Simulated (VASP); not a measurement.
# CSe2 (Cmce) in VASP: single point with PBE

Aim: the single point of CSe2 with PBE.

Everything below comes from runs of VASP 6.6.1. Logs are shortened: lines on timing, memory, paths and dates and some standing lists are left out, and cuts for length are marked.

### 1 The cell of the first run

Symmetry: Cmce, No. 64, orthorhombic system. Conventional cell: a = 6.766 Å, b = 5.907 Å, c = 9.485 Å, α = 90.00°, β = 90.00°, γ = 90.00°. Within 2.8 Å of C (site symmetry 2/m) lie 2 Se at 2.15 Å. Within 2.8 Å of Se (site symmetry m) lie 1 C at 2.15 Å.

### 2 Single point, PBE

File INCAR:

```
PREC     = Accurate       # precision mode
ENCUT    = 600            # plane-wave cutoff, eV
EDIFF    = 1E-6           # SCF threshold, eV
ISMEAR   = 0              # smearing method
SIGMA    = 0.0741         # smearing width, eV
LREAL    = F              # projectors in reciprocal space
LASPH    = T              # aspherical terms in the spheres
NELM     = 120            # most SCF steps
ALGO     = Normal         # electronic algorithm
ISIF     = 2              # what is computed and relaxed
LWAVE    = F              # write WAVECAR
LCHARG   = F              # write CHGCAR
GGA      = PE             # functional
NBANDS   = 25             # bands
GGA_COMPAT= F
```

File KPOINTS:

```
Automatic mesh
0
Gamma
  6 6 3
```

File POSCAR:

```
CSe2
1.0
    3.3827510000      2.9536240000      0.0000000000
    3.3827510000     -2.9536240000      0.0000000000
    0.0000000000      0.0000000000     -9.4852500000
C Se
2 4
Direct
    0.0000000000      0.0000000000      0.5000000000
    0.5000000000      0.5000000000      0.0000000000
    0.2000000000      0.8000000000      0.8719000000
    0.3000000000      0.7000000000      0.3719000000
    0.8000000000      0.2000000000      0.1281000000
    0.7000000000      0.3000000000      0.6281000000
```

Potentials or basis: VASP PAW PBE potentials, release 64 (C, Se).

Started as:

```bash
cat potpaw_PBE.64/C/POTCAR potpaw_PBE.64/Se/POTCAR > POTCAR
mpirun -np 1 vasp_std > vasp.out
```

OUTCAR:

```text
PREC = Accurate
   ENCUT = 600
   EDIFF = 1E-6
   ISMEAR = 0
   LREAL = F
   LASPH = T
   NELM = 120
   ISIF = 2
   GGA = PE

 ion  position               nearest neighbor table
   1  0.000  0.000  0.500-   4 2.15   6 2.15
   2  0.500  0.500  0.000-   3 2.15   5 2.15
   3  0.200  0.800  0.872-   2 2.15
   4  0.300  0.700  0.372-   1 2.15
   5  0.800  0.200  0.128-   2 2.15
   6  0.700  0.300  0.628-   1 2.15

  LATTYP: Found a base centered orthorhombic cell.
 ALAT       =     5.9072480000
 B/A-ratio  =     1.1452882967
 C/A-ratio  =     1.6056969337

  Lattice vectors:

 A1 = (  -3.3827510000,   2.9536240000,   0.0000000000)
 A2 = (   3.3827510000,   2.9536240000,   0.0000000000)
 A3 = (   0.0000000000,   0.0000000000,  -9.4852500000)

Analysis of symmetry for initial positions (statically):
=====================================================================
 Subroutine PRICEL returns:
 Original cell was already a primitive cell.

 Routine SETGRP: Setting up the symmetry group for a
 base centered orthorhombic supercell.

 Subroutine GETGRP returns: Found  8 space group operations
 (whereof  4 operations were pure point group operations)
 out of a pool of  8 trial point group operations.

The static configuration has the point symmetry C_2h.
 The point group associated with its full space group is D_2h.

Analysis of symmetry for dynamics (positions and initial velocities):
=====================================================================
 Subroutine PRICEL returns:
 Original cell was already a primitive cell.

 Routine SETGRP: Setting up the symmetry group for a
 base centered orthorhombic supercell.

 Subroutine GETGRP returns: Found  8 space group operations
 (whereof  4 operations were pure point group operations)
 out of a pool of  8 trial point group operations.

The dynamic configuration has the point symmetry C_2h.
 The point group associated with its full space group is D_2h.

 Subroutine INISYM returns: Found  8 space group operations
 (whereof  4 operations are pure point group operations),
 and found     1 'primitive' translations

----------------------------------------------------------------------------------------

                                     Primitive cell

  volume of cell :     189.5414

  direct lattice vectors                    reciprocal lattice vectors
     3.382751000  2.953624000  0.000000000     0.147808692  0.169283565  0.000000000
     3.382751000 -2.953624000  0.000000000     0.147808692 -0.169283565  0.000000000
     0.000000000  0.000000000 -9.485250000     0.000000000  0.000000000 -0.105426847

  length of vectors
     4.490757070  4.490757070  9.485250000     0.224731695  0.224731695  0.105426847

  position of ions in fractional coordinates (direct lattice)
     0.000000000  0.000000000  0.500000000
     0.500000000  0.500000000  0.000000000
     0.200000000  0.800000000  0.871900000
     0.300000000  0.700000000  0.371900000
     0.800000000  0.200000000  0.128100000
     0.700000000  0.300000000  0.628100000

  ion indices of the primitive-cell ions
   primitive index   ion index
                 1           1
                 2           2
                 3           3
                 4           4
                 5           5
                 6           6

----------------------------------------------------------------------------------------

 KPOINTS: Automatic mesh

Automatic generation of k-mesh.
 Grid dimensions read from file:
 generate k-points for:    6    6    3

 Generating k-lattice:

  Cartesian coordinates                     Fractional coordinates (reciprocal lattice)
     0.024634782  0.028213927  0.000000000     0.166666667  0.000000000  0.000000000
     0.024634782 -0.028213927  0.000000000     0.000000000  0.166666667  0.000000000
     0.000000000  0.000000000 -0.035142282     0.000000000  0.000000000  0.333333333

  Length of vectors
     0.037455282  0.037455282  0.035142282

  Shift w.r.t. Gamma in fractional coordinates (k-lattice)
     0.000000000  0.000000000  0.000000000

 Subroutine IBZKPT returns following result:
 ===========================================

 Found     26 irreducible k-points:

 Following reciprocal coordinates:
            Coordinates               Weight
  0.000000  0.000000  0.000000      1.000000
  0.166667  0.000000  0.000000      4.000000
  0.333333 -0.000000  0.000000      4.000000
  0.500000  0.000000  0.000000      2.000000
  0.166667  0.166667  0.000000      2.000000
  0.333333  0.166667  0.000000      4.000000
[... 16 lines left out ...]
  0.333333  0.333333  0.333333      4.000000
  0.500000  0.333333  0.333333      8.000000
 [... further k-points ...]
   k-points           NKPTS =     26   k-points in BZ     NKDIM =     26   number of bands    NBANDS=     25
   number of dos      NEDOS =    301   number of ions     NIONS =      6
   total plane-waves  NPLWV = 103680
   dimension x,y,z NGX =    36 NGY =   36 NGZ =   80
   dimension x,y,z NGXF=    72 NGYF=   72 NGZF=  160
   ions per type =               2   4
   NGX,Y,Z   is equivalent  to a cutoff of  13.33, 13.33, 14.02 a.u.
   NGXF,Y,Z  is equivalent  to a cutoff of  26.65, 26.65, 28.04 a.u.
 SYSTEM =  unknown system
   PREC   = accura    normal or accurate (medium, high low for compatibility)
   ISTART =      0    job   : 0-new  1-cont  2-samecut
   ICHARG =      2    charge: 1-file 2-atom 10-const
   ISPIN  =      1    spin polarized calculation?
   LNONCOLLINEAR =      F non collinear calculations
   LSORBIT =      F    spin-orbit coupling
   LASPH  =      T    aspherical Exc in radial PAW
   ENCUT  =  600.0 eV  44.10 Ry    6.64 a.u.   8.97  8.97 18.94*2*pi/ulx,y,z
   NELM   =    120;   NELMIN=  2; NELMDL= -5     # of ELM steps
   EDIFF  = 0.1E-05   stopping-criterion for ELM
   LREAL  =      F    real-space projection
   EDIFFG = 0.1E-04   stopping-criterion for IOM
   NSW    =      0    number of steps for IOM
   IBRION =     -1    ionic relax: 0-MD 1-quasi-New 2-CG
   NFREE  =      0    steps in history (QN), initial steepest desc. (CG)
   ISIF   =      2    stress and relaxation
   ISYM   =      2    0-nonsym 1-usesym 2-fastsym
   POTIM  = 0.5000    time-step for ionic-motion
   TEBEG  =    0.0;   TEEND  =   0.0 temperature during run
   PSTRESS=    0.0 pullay stress
   NELECT =      32.0000    total number of electrons
   NUPDOWN=      -1.0000    fix difference up-down
   EMIN   =  10.00;   EMAX   =-10.00  energy-range for DOS
   EFERMI =   0.00;   METHOD = LEGACY
   ISMEAR =     0;   SIGMA  =   0.07  broadening in eV -4-tet -1-fermi 0-gaus
   EFERMI_NEDOS =   21; number of points for ismear=-14 and -15
   IALGO  =     38    algorithm
   IMIX   =      4    mixing-type and parameters
     AMIX     =   0.40;   BMIX     =  1.00
     AMIX_MAG =   1.60;   BMIX_MAG =  1.00
  volume/ion in A,a.u.               =      31.59       213.18
  Fermi-wavevector in a.u.,A,eV,Ry     =   0.904809  1.709841 11.138804  0.818679
  Thomas-Fermi vector in A             =   2.028301
   LORBIT       =      0    0 simple, 1 ext, 2 COOP (PROOUT), +10 PAW based schemes
   GGA     = PE    functional components
   LHFCALC =     F    Hartree Fock is set to
   AEXX    =    0.0000 exact exchange contribution
   IVDW    =     0    specifies the selected vdW correction
   LEPSILON=     F    determine dielectric tensor
   LRPA    =     F    only Hartree local field effects (RPA)
 non-spin polarized calculation
 Gauss-broadening in eV      SIGMA  =   0.07
  energy-cutoff  :      600.00
  volume of cell :      189.54
 maximum number of plane-waves:      6348
   NGX = 17   NGY = 17   NGZ = 37

 number of electron      32.0000001 magnetization

 Free energy of the ion-electron system (eV)
  ---------------------------------------------------
  ext. energy  EPLUGINS =         0.00000000
  ---------------------------------------------------
  free energy    TOTEN  =       -21.32692678 eV

  energy without entropy =      -21.32692468  energy(sigma->0) =      -21.32692573

 E-fermi :  -0.1299     XC(G=0):  -7.6597

 val. band max:       -0.3283285922   @ k =  -0.1667   0.1667   0.0000
 cond. band min:       0.0511350396   @ k =   0.0000   0.0000   0.0000
 fundamental gap:      0.3794636318
 Fermi energy:        -0.1298759067

 k-point     1 :       0.0000    0.0000    0.0000
  band No.  band energies     occupation
      1     -13.5099      2.00000
      2     -13.1659      2.00000
      3     -12.4951      2.00000
      4     -12.1079      2.00000
      5      -8.4205      2.00000
      6      -8.3578      2.00000
[... 17 lines left out ...]
     24       4.9916      0.00000
     25       5.7423      0.00000

 k-point     2 :       0.1667    0.0000    0.0000
  band No.  band energies     occupation
      1     -13.4288      2.00000
      2     -13.1139      2.00000
      3     -12.5056      2.00000
      4     -12.1913      2.00000
      5      -8.4280      2.00000
      6      -8.3905      2.00000
[... 17 lines left out ...]
     24       4.7064      0.00000
     25       6.3583      0.00000

 k-point     3 :       0.3333   -0.0000    0.0000
  band No.  band energies     occupation
      1     -13.2115      2.00000
      2     -12.9942      2.00000
      3     -12.5485      2.00000
      4     -12.4080      2.00000
      5      -8.4492      2.00000
      6      -8.4488      2.00000
[... 17 lines left out ...]
     24       4.7703      0.00000
     25       6.7608      0.00000

 k-point     4 :       0.5000    0.0000    0.0000
  band No.  band energies     occupation
      1     -12.9774      2.00000
      2     -12.9774      2.00000
      3     -12.5847      2.00000
      4     -12.5847      2.00000
      5      -8.4687      2.00000
      6      -8.4687      2.00000
[... 17 lines left out ...]
     24       4.8740      0.00000
     25       6.8214      0.00000
[... 477 lines left out ...]
 k-point    22 :      -0.1667    0.1667    0.3333
  band No.  band energies     occupation
      1     -13.2361      2.00000
      2     -13.1119      2.00000
      3     -12.4893      2.00000
      4     -12.3936      2.00000
      5      -8.4186      2.00000
      6      -8.3967      2.00000
[... 17 lines left out ...]
     24       4.9038      0.00000
     25       6.4784      0.00000

 k-point    23 :       0.3333    0.3333    0.3333
  band No.  band energies     occupation
      1     -13.1803      2.00000
      2     -13.0634      2.00000
      3     -12.3367      2.00000
      4     -12.2434      2.00000
      5      -8.6550      2.00000
      6      -8.5579      2.00000
[... 17 lines left out ...]
     24       4.6129      0.00000
     25       7.5039      0.00000

 k-point    24 :       0.5000    0.3333    0.3333
  band No.  band energies     occupation
      1     -13.0719      2.00000
      2     -12.9823      2.00000
      3     -12.3878      2.00000
      4     -12.3421      2.00000
      5      -8.6592      2.00000
      6      -8.5706      2.00000
[... 17 lines left out ...]
     24       4.6847      0.00000
     25       7.7988      0.00000

 [... further k-points ...]
[... 5 lines left out ...]
  --------------------------------------------------------------------------------------
  -------------------------------------------------------------------------------------
  Total        0.7349598    -30.4209348    -15.0035827      0.0000000     -0.0000000      0.0000000
  in kB        6.2125536   -257.1456137   -126.8240281      0.0000000     -0.0000000      0.0000000
  external PRESSURE =    -125.9190294 kB  Pullay stress =       0.0000000 kB

 VOLUME and BASIS-vectors are now :
 -----------------------------------------------------------------------------
  energy-cutoff  :      600.00
  volume of cell :      189.54
      direct lattice vectors                 reciprocal lattice vectors
     3.382751000  2.953624000  0.000000000     0.147808692  0.169283565  0.000000000
     3.382751000 -2.953624000  0.000000000     0.147808692 -0.169283565  0.000000000
     0.000000000  0.000000000 -9.485250000     0.000000000  0.000000000 -0.105426847

 POSITION                                       TOTAL-FORCE (eV/Angst)
 -----------------------------------------------------------------------------------
      0.00000      0.00000     -4.74263         0.000000      0.000000      0.000000
      3.38275      0.00000      0.00000         0.000000     -0.000000      0.000000
      3.38275     -1.77217     -8.27019         0.000000      4.148158     -2.551324
      3.38275     -1.18145     -3.52756         0.000000     -4.148158     -2.551324
      3.38275      1.77217     -1.21506         0.000000     -4.148158      2.551324
      3.38275      1.18145     -5.95769         0.000000      4.148158      2.551324
 -----------------------------------------------------------------------------------
    total drift:                                0.000000     -0.000000      0.000000

  FREE ENERGIE OF THE ION-ELECTRON SYSTEM (eV)
  ---------------------------------------------------
  free  energy   TOTEN  =       -21.3269267750 eV

  energy  without entropy=      -21.3269246800  energy(sigma->0) =      -21.32692573
```

It took 3.4 min on 1 thread of Intel Xeon (Emerald Rapids), shared host; peak memory 0.37 GiB.

What came out:

| Property | Result |
| --- | --- |
| Free energy | -21.3269 eV |
| Pressure | -12.6 GPa |
| Largest force | 4.870 eV/Å |
| Band gap on the k mesh | 0.38 eV (least direct gap 0.72 eV) |

Forces in eV/Å, atoms in the order of the input:
```
C    0.000  0.000  0.000
C    0.000  0.000  0.000
Se   0.000  4.148 -2.551
Se   0.000 -4.148 -2.551
Se   0.000 -4.148  2.551
Se   0.000  4.148  2.551
```

Caveat: the stress differs along the axes, from -26 to 1 GPa; semilocal functionals underestimate gaps, and a narrow one can read as zero; this functional lacks dispersion, which holds the molecules together, so the pressure and a relaxed volume are unreliable; forces of over 1 eV/Å act on the atoms, so gaps and moduli don't describe the material at rest. A k mesh can miss the band edges.
